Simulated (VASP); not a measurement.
# KBr (Pm-3m) in VASP: a series of runs

Aim: see how the results for KBr move with the level of theory and the settings. Levels: PBE, r2SCAN, HSE06, PBE0, r2SCANh. Tasks: single point, relaxation of cell and atoms.

Program: VASP 6.6.1. These are calculated values, not measurements. Logs are shortened: lines on timing, memory, paths and dates and some standing lists are left out, and cuts for length are marked.

## Step 1: The cell of the first run

The structure is cubic, space group Pm-3m (No. 221). Conventional cell: a = 3.976 Å, b = 3.976 Å, c = 3.976 Å, α = 90.00°, β = 90.00°, γ = 90.00°. K (site symmetry m-3m) has 8 Br at 3.44 Å and 6 K at 3.98 Å within 4.5 Å. Br (site symmetry m-3m) has 8 K at 3.44 Å and 6 Br at 3.98 Å within 4.5 Å.

## Step 2: Single point, PBE, non-collinear spin, zero start, spin-orbit coupling

INCAR

```
SYSTEM = KBr
ALGO     = Normal         ! electronic algorithm
EDIFF    = 1E-6           ! SCF threshold, eV
ENCUT    = 520            ! plane-wave cutoff, eV
GGA      = PE             ! functional
GGA_COMPAT= .False.      
ISIF     = 2              ! what is computed and relaxed
ISMEAR   = 0              ! smearing method
LASPH    = .True.         ! aspherical terms in the spheres
LCHARG   = .False.        ! write CHGCAR
LORBIT   = 11             ! projections on sites
LORBMOM  = .True.       
LREAL    = .False.        ! projectors in reciprocal space
LSORBIT  = .True.         ! spin-orbit coupling
LWAVE    = .False.        ! write WAVECAR
MAGMOM   = 0 0 0 0 0 0    ! initial moments
NBANDS   = 28             ! bands
NELM     = 150            ! most SCF steps
PREC     = Accurate       ! precision mode
SIGMA    = 0.01           ! smearing width, eV
```

KPOINTS

```
k-points
0
Gamma
  6 6 6
  0 0 0
```

POSCAR

```
KBr
1.0
    3.9758688753      0.0000000000      0.0000000000
    0.0000000000      3.9758688753      0.0000000000
    0.0000000000      0.0000000000      3.9758688753
K Br
1 1
Direct
    0.0000000000      0.0000000000      0.0000000000
    0.5000000000      0.5000000000      0.5000000000
```

Potentials or basis: VASP PAW PBE potentials, release 64 (K_sv, Br).

Launch:

```bash
cat potpaw_PBE.64/K_sv/POTCAR potpaw_PBE.64/Br/POTCAR > POTCAR
mpirun -np 1 vasp_ncl > vasp.out
```

OUTCAR:

```text
SYSTEM = KBr
   EDIFF = 1E-6
   ENCUT = 520
   GGA = PE
   ISIF = 2
   ISMEAR = 0
   LASPH = .True.
   LORBIT = 11
   LREAL = .False.
   LSORBIT = .True.
   NELM = 150
   PREC = Accurate

 ion  position               nearest neighbor table
   1  0.000  0.000  0.000-
   2  0.500  0.500  0.500-

  LATTYP: Found a simple cubic cell.
 ALAT       =     3.9758688753

  Lattice vectors:

 A1 = (   3.9758688753,   0.0000000000,   0.0000000000)
 A2 = (   0.0000000000,   3.9758688753,   0.0000000000)
 A3 = (   0.0000000000,   0.0000000000,   3.9758688753)

Analysis of symmetry for initial positions (statically):
=====================================================================
 Subroutine PRICEL returns:
 Original cell was already a primitive cell.

 Routine SETGRP: Setting up the symmetry group for a
 simple cubic supercell.

 Subroutine GETGRP returns: Found 48 space group operations
 (whereof 48 operations were pure point group operations)
 out of a pool of 48 trial point group operations.

The static configuration has the point symmetry O_h .

Analysis of symmetry for dynamics (positions and initial velocities):
=====================================================================
 Subroutine PRICEL returns:
 Original cell was already a primitive cell.

 Routine SETGRP: Setting up the symmetry group for a
 simple cubic supercell.

 Subroutine GETGRP returns: Found 48 space group operations
 (whereof 48 operations were pure point group operations)
 out of a pool of 48 trial point group operations.

The dynamic configuration has the point symmetry O_h .

Analysis of structural, dynamic, and magnetic symmetry:
=====================================================================
 Subroutine PRICEL returns:
 Original cell was already a primitive cell.

 Routine SETGRP: Setting up the symmetry group for a
 simple cubic supercell.

 Subroutine GETGRP returns: Found 48 space group operations
 (whereof 48 operations were pure point group operations)
 out of a pool of 48 trial point group operations.

The overall configuration has the point symmetry O_h .

 Subroutine INISYM returns: Found 48 space group operations
 (whereof 48 operations are pure point group operations),
 and found     1 'primitive' translations

----------------------------------------------------------------------------------------

                                     Primitive cell

  volume of cell :      62.8487

  direct lattice vectors                    reciprocal lattice vectors
     3.975868875  0.000000000  0.000000000     0.251517349  0.000000000  0.000000000
     0.000000000  3.975868875  0.000000000     0.000000000  0.251517349  0.000000000
     0.000000000  0.000000000  3.975868875     0.000000000  0.000000000  0.251517349

  length of vectors
     3.975868875  3.975868875  3.975868875     0.251517349  0.251517349  0.251517349

  position of ions in fractional coordinates (direct lattice)
     0.000000000  0.000000000  0.000000000
     0.500000000  0.500000000  0.500000000

  ion indices of the primitive-cell ions
   primitive index   ion index
                 1           1
                 2           2

----------------------------------------------------------------------------------------

 KPOINTS: k-points

Automatic generation of k-mesh.
 Grid dimensions read from file:
 generate k-points for:    6    6    6

 Generating k-lattice:

  Cartesian coordinates                     Fractional coordinates (reciprocal lattice)
     0.041919558  0.000000000  0.000000000     0.166666667  0.000000000  0.000000000
     0.000000000  0.041919558  0.000000000     0.000000000  0.166666667  0.000000000
     0.000000000  0.000000000  0.041919558     0.000000000  0.000000000  0.166666667

  Length of vectors
     0.041919558  0.041919558  0.041919558

  Shift w.r.t. Gamma in fractional coordinates (k-lattice)
     0.000000000  0.000000000  0.000000000

 Subroutine IBZKPT returns following result:
 ===========================================

 Found     20 irreducible k-points:

 Following reciprocal coordinates:
            Coordinates               Weight
  0.000000  0.000000  0.000000      1.000000
  0.166667  0.000000  0.000000      6.000000
  0.333333  0.000000  0.000000      6.000000
  0.500000  0.000000  0.000000      3.000000
  0.166667  0.166667  0.000000     12.000000
  0.333333  0.166667  0.000000     24.000000
[... 46 lines left out ...]
   EFERMI =   0.00;   METHOD = LEGACY
   ISMEAR =     0;   SIGMA  =   0.01  broadening in eV -4-tet -1-fermi 0-gaus
   EFERMI_NEDOS =   21; number of points for ismear=-14 and -15
   IALGO  =     38    algorithm
   IMIX   =      4    mixing-type and parameters
     AMIX     =   0.40;   BMIX     =  1.00
     AMIX_MAG =   1.60;   BMIX_MAG =  1.00
  volume/ion in A,a.u.               =      31.42       212.06
  Fermi-wavevector in a.u.,A,eV,Ry     =   1.037567  1.960717 14.647285  1.076545
  Thomas-Fermi vector in A             =   2.172011
   LORBIT       =     11    0 simple, 1 ext, 2 COOP (PROOUT), +10 PAW based schemes
   GGA     = PE    functional components
   LHFCALC =     F    Hartree Fock is set to
   AEXX    =    0.0000 exact exchange contribution
   IVDW    =     0    specifies the selected vdW correction
   LEPSILON=     F    determine dielectric tensor
   LRPA    =     F    only Hartree local field effects (RPA)
 Gauss-broadening in eV      SIGMA  =   0.01
  energy-cutoff  :      520.00
  volume of cell :       62.85
 maximum number of plane-waves:      3486
 NGX is ok and might be reduce to    30
   NGX = 15   NGY = 15   NGZ = 15

 number of electron      15.9999996 magnetization      -0.0000000     -0.0000000     -0.0000000

 number of electron      15.9999996 magnetization       0.0000000      0.0000000      0.0000000

 number of electron      15.9999996 magnetization       0.0000000      0.0000000     -0.0000000

 number of electron      15.9999996 magnetization      -0.0000000     -0.0000000      0.0000000

 Free energy of the ion-electron system (eV)
  ---------------------------------------------------
  ext. energy  EPLUGINS =         0.00000000
  ---------------------------------------------------
  free energy    TOTEN  =        -6.09931882 eV

  energy without entropy =       -6.09931882  energy(sigma->0) =       -6.09931882

 E-fermi :  -0.3466     XC(G=0):  -8.0385

 val. band max:       -0.4844430896   @ k =   0.5000   0.5000   0.0000
 cond. band min:       3.5154396070   @ k =   0.0000   0.0000   0.0000
 fundamental gap:      3.9998826966
 Fermi energy:        -0.3466245638

 k-point     1 :       0.0000    0.0000    0.0000
  band No.  band energies     occupation
      1     -29.1046      1.00000
      2     -29.1046      1.00000
      3     -13.3874      1.00000
      4     -13.3874      1.00000
      5     -12.7037      1.00000
      6     -12.7037      1.00000
[... 609 lines left out ...]
     27       9.1505      0.00000
     28       9.1505      0.00000

------------------------ aborting loop because EDIFF is reached ----------------------------------------

  FORCE on cell =-STRESS in cart. coord.  units (eV):
  Direction    XX          YY          ZZ          XY          YZ          ZX
  --------------------------------------------------------------------------------------
  -------------------------------------------------------------------------------------
  Total        0.3410585      0.3410585      0.3410585     -0.0000000     -0.0000000      0.0000000
  in kB        8.6944735      8.6944735      8.6944735     -0.0000000     -0.0000000      0.0000000
  external PRESSURE =       8.6944735 kB  Pullay stress =       0.0000000 kB

 VOLUME and BASIS-vectors are now :
 -----------------------------------------------------------------------------
  energy-cutoff  :      520.00
  volume of cell :       62.85
      direct lattice vectors                 reciprocal lattice vectors
     3.975868875  0.000000000  0.000000000     0.251517349  0.000000000  0.000000000
     0.000000000  3.975868875  0.000000000     0.000000000  0.251517349  0.000000000
     0.000000000  0.000000000  3.975868875     0.000000000  0.000000000  0.251517349

 POSITION                                       TOTAL-FORCE (eV/Angst)
 -----------------------------------------------------------------------------------
      0.00000      0.00000      0.00000         0.000000      0.000000      0.000000
      1.98793      1.98793      1.98793         0.000000      0.000000      0.000000
 -----------------------------------------------------------------------------------
    total drift:                                0.000000      0.000000      0.000000

  FREE ENERGIE OF THE ION-ELECTRON SYSTEM (eV)
  ---------------------------------------------------
  free  energy   TOTEN  =        -6.0993188176 eV

  energy  without entropy=       -6.0993188176  energy(sigma->0) =       -6.09931882

 orbital moment (x)

 # of ion     p       d       tot
 ----------------------------------------
  1         0.000   0.000   0.000
  2        -0.000   0.000   0.000
 ----------------------------------------
           -0.000   0.000   0.000

 orbital moment (y)

 # of ion     p       d       tot
 ----------------------------------------
  1         0.000   0.000   0.000
  2         0.000  -0.000  -0.000
 ----------------------------------------
            0.000   0.000   0.000

 orbital moment (z)

 # of ion     p       d       tot
 ----------------------------------------
  1         0.000  -0.000  -0.000
  2         0.000   0.000   0.000
 ----------------------------------------
            0.000  -0.000  -0.000

 Spin-Orbit-Coupling matrix elements

 Ion:    1  E_soc:     -0.0080765
 l=   1
     0.0000000    -0.0013451    -0.0013451
    -0.0013451     0.0000000    -0.0013451
    -0.0013451    -0.0013451     0.0000000
 l=   2
     0.0000000    -0.0000003     0.0000000    -0.0000003    -0.0000007
    -0.0000003     0.0000000    -0.0000005    -0.0000003    -0.0000002
     0.0000000    -0.0000005     0.0000000    -0.0000005     0.0000000
    -0.0000003    -0.0000003    -0.0000005     0.0000000    -0.0000002
    -0.0000007    -0.0000002     0.0000000    -0.0000002     0.0000000
 l=   3
     0.0000000     0.0000000     0.0000000     0.0000000     0.0000000     0.0000000     0.0000000
     0.0000000     0.0000000     0.0000000     0.0000000     0.0000000     0.0000000     0.0000000
     0.0000000     0.0000000     0.0000000     0.0000000     0.0000000     0.0000000     0.0000000
     0.0000000     0.0000000     0.0000000     0.0000000     0.0000000     0.0000000     0.0000000
     0.0000000     0.0000000     0.0000000     0.0000000     0.0000000     0.0000000     0.0000000
     0.0000000     0.0000000     0.0000000     0.0000000     0.0000000     0.0000000     0.0000000
     0.0000000     0.0000000     0.0000000     0.0000000     0.0000000     0.0000000     0.0000000

 Ion:    2  E_soc:     -0.0513034
 l=   1
     0.0000000    -0.0085497    -0.0085497
    -0.0085497     0.0000000    -0.0085497
    -0.0085497    -0.0085497     0.0000000
 l=   2
     0.0000000     0.0000000     0.0000000     0.0000000    -0.0000009
     0.0000000     0.0000000    -0.0000007     0.0000000    -0.0000002
     0.0000000    -0.0000007     0.0000000    -0.0000007     0.0000000
     0.0000000     0.0000000    -0.0000007     0.0000000    -0.0000002
    -0.0000009    -0.0000002     0.0000000    -0.0000002     0.0000000
 l=   3
     0.0000000     0.0000000     0.0000000     0.0000000     0.0000000     0.0000000     0.0000000
     0.0000000     0.0000000     0.0000000     0.0000000     0.0000000     0.0000000     0.0000000
     0.0000000     0.0000000     0.0000000     0.0000000     0.0000000     0.0000000     0.0000000
     0.0000000     0.0000000     0.0000000     0.0000000     0.0000000     0.0000000     0.0000000
     0.0000000     0.0000000     0.0000000     0.0000000     0.0000000     0.0000000     0.0000000
     0.0000000     0.0000000     0.0000000     0.0000000     0.0000000     0.0000000     0.0000000
     0.0000000     0.0000000     0.0000000     0.0000000     0.0000000     0.0000000     0.0000000

 total charge

# of ion       s       p       d       tot
------------------------------------------
    1        1.956   5.578   0.023   7.557
    2        1.602   3.295   0.002   4.899
--------------------------------------------------
tot          3.558   8.873   0.025  12.456

 magnetization (x)

# of ion       s       p       d       tot
------------------------------------------
    1        0.000   0.000   0.000   0.000
    2        0.000  -0.000   0.000   0.000
--------------------------------------------------
tot          0.000   0.000   0.000   0.000

 magnetization (y)

# of ion       s       p       d       tot
------------------------------------------
    1       -0.000   0.000   0.000  -0.000
    2       -0.000   0.000  -0.000  -0.000
--------------------------------------------------
tot         -0.000   0.000   0.000  -0.000

 magnetization (z)

# of ion       s       p       d       tot
------------------------------------------
    1        0.000   0.000   0.000   0.000
    2        0.000   0.000  -0.000   0.000
--------------------------------------------------
tot          0.000   0.000   0.000   0.000
```

It took 2.4 min on 1 thread of Oxide Virtual Turin-like, shared host; peak memory 0.25 GiB.

Results:

- Free energy: -6.0993 eV
- Pressure: 0.9 GPa
- Net moment: 0.00 μB per cell
- Valence electrons inside the program's atomic spheres: K 7.56; Br 4.90

Moments on the atoms (μB; x, y, z):
```
K   0.00 0.00 0.00
Br  0.00 0.00 0.00
```

## Step 3: Relaxation of cell and atoms, r2SCAN

This run uses another cell than the first one, of 33.06 Å³/atom.

POSCAR

```
KBr
1.0
    4.0434990000      0.0000000000      0.0000000000
    0.0000000000      4.0434990000      0.0000000000
    0.0000000000      0.0000000000      4.0434990000
K Br
1 1
Direct
    0.0000000000      0.0000000000      0.0000000000
    0.5000000000      0.5000000000      0.5000000000
```

INCAR.step1

```
SYSTEM = KBr
PREC = Accurate
ENCUT = 600
ISMEAR = -1
SIGMA = 0.02
LREAL = .FALSE.
LASPH = .TRUE.
NELM = 100
GGA = PE
ALGO = Normal
EDIFF = 1E-4
LWAVE = .TRUE.
LCHARG = .FALSE.
```

INCAR.step2

```
SYSTEM = KBr
PREC = Accurate
ENCUT = 600
EDIFF = 1E-6
ISMEAR = -1
SIGMA = 0.02
LREAL = .FALSE.
LASPH = .TRUE.
NELM = 100
ALGO = Normal
ISIF = 3
LWAVE = .FALSE.
LCHARG = .FALSE.
METAGGA = R2SCAN
LMIXTAU = .TRUE.
IBRION = 2
NSW = 80
EDIFFG = -0.005
ISTART = 1
```

KPOINTS

```
Automatic mesh
0
G
  6 6 6
  0 0 0
```

Potentials or basis: VASP PAW PBE potentials, release 64 (K_sv, Br).

Launch:

```bash
cat potpaw_PBE.64/K_sv/POTCAR potpaw_PBE.64/Br/POTCAR > POTCAR
cp INCAR.step1 INCAR
mpirun -np 1 vasp_std > vasp.out
cp INCAR.step2 INCAR
mpirun -np 1 vasp_std > vasp.out
```

Run time: 5 min. Hardware: 1 thread of Oxide Virtual Turin-like, shared host; peak memory 0.17 GiB.

Results (log left out):

* Free energy: -23.1450 eV
* Relaxed volume: 31.44 Å³/atom
* Relaxed cell: a = 3.976 Å, b = 3.976 Å, c = 3.976 Å, α = 90.00°, β = 90.00°, γ = 90.00°
* Space group after relaxing (to 0.1 Å): Pm-3m (No. 221)
* Energy gained by relaxing: 4.4 meV/atom
* Ionic steps: 4
* Pressure after relaxing: 0.0 GPa
* Band gap on the k mesh: 4.77 eV (least direct gap 5.05 eV)

Step by step:
| step | energy change (eV) | largest force (eV/Å) | pressure (GPa) | volume (Å³) |
| --- | --- | --- | --- | --- |
| 1 | 0.0000 | 0.0000 | -0.83 | 66.11 |
| 2 | -0.0066 | 0.0000 | -0.45 | 64.48 |
| 3 | -0.0089 | 0.0000 | -0.06 | 63.07 |
| 4 | -0.0089 | 0.0000 | 0.01 | 62.87 |

Final structure:
```
K Br
1.0
     3.97636    0.00000    0.00000
     0.00000    3.97636    0.00000
     0.00000    0.00000    3.97636
K Br
1 1
Direct
  0.00000 0.00000 0.00000
  0.50000 0.50000 0.50000
```

Levels at points of the mesh, in eV from the valence-band top:
```
           k point  band 4  band 5  band 6  band 7  band 8  band 9  band 10  band 11  band 12
(0.00, 0.00, 0.00)  -12.40  -12.40   -0.28   -0.28   -0.28    4.77     6.35     6.35    10.55
(0.50, 0.00, 0.00)  -12.38  -12.19   -2.09   -0.26   -0.26    7.40     7.77     8.67     9.59
(0.50, 0.50, 0.00)  -12.56  -12.36   -1.50   -1.50    0.00    5.84     7.27     8.79     8.79
(0.50, 0.50, 0.50)  -12.52  -12.52   -1.56   -1.56   -1.56    8.15     8.15     8.15    10.41
```

Caveat: the PAW data sets were made with another functional, which shifts forces and pressure a little. A k mesh can miss the band edges.

[end of part 1 of 2]
